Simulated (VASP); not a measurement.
# HfO2: single point with PBE+D3(BJ)

System: HfO2, a slab with vacuum.

```xyz
3
Lattice="2.9830 0.0000 0.0000 -1.4915 2.5834 0.0000 0.0000 0.0000 32.0000" Properties=species:S:1:pos:R:3 pbc="T T T"
Hf    0.0000    0.0000   16.0000
O     0.0000    1.7222   17.0750
O     1.4915    0.8611   14.9250
```

```json
{"Program": "VASP 6.6.1", "Task": "single point", "Functional": "PBE", "Dispersion": "D3(BJ)", "Potentials or basis": "VASP PAW PBE potentials, release 64 (Hf_pv, O)", "Cutoff": "520 eV", "k mesh": "9 × 9 × 1", "Occupations": "gaussian, width 0.02 eV", "Spin": "no spin polarisation", "Dipole correction": "yes", "Further INCAR settings": "ALGO = Normal; EDIFF = 1e-06; NBANDS = 18; NELMDL = -8"}
```

| Item | Value |
| --- | --- |
| Largest force | 0.296 eV/Å |
| Band gap on the k mesh | 4.57 eV (least direct gap 5.00 eV) |
| Dispersion energy per atom | -0.127 eV |

Forces in eV/Å, atoms in the order of the input:
```
Hf   0.000  0.000  0.000
O    0.000  0.000  0.296
O    0.000  0.000 -0.296
```

Levels at points of the mesh, in eV from the valence-band top:
```tsv
k point	band 8	band 9	band 10	band 11	band 12	band 13	band 14	band 15
(0.00, 0.00, 0.00)	-3.27	-0.76	-0.01	-0.01	5.85	5.85	7.27	7.40
```

Wall time 49 s on 1 thread of Intel(R) Xeon(R) 6975P-C (Granite Rapids), on a shared host, peak memory 0.39 GiB.

Caveat: spin-orbit coupling is left out, which moves the levels of the heavy elements.
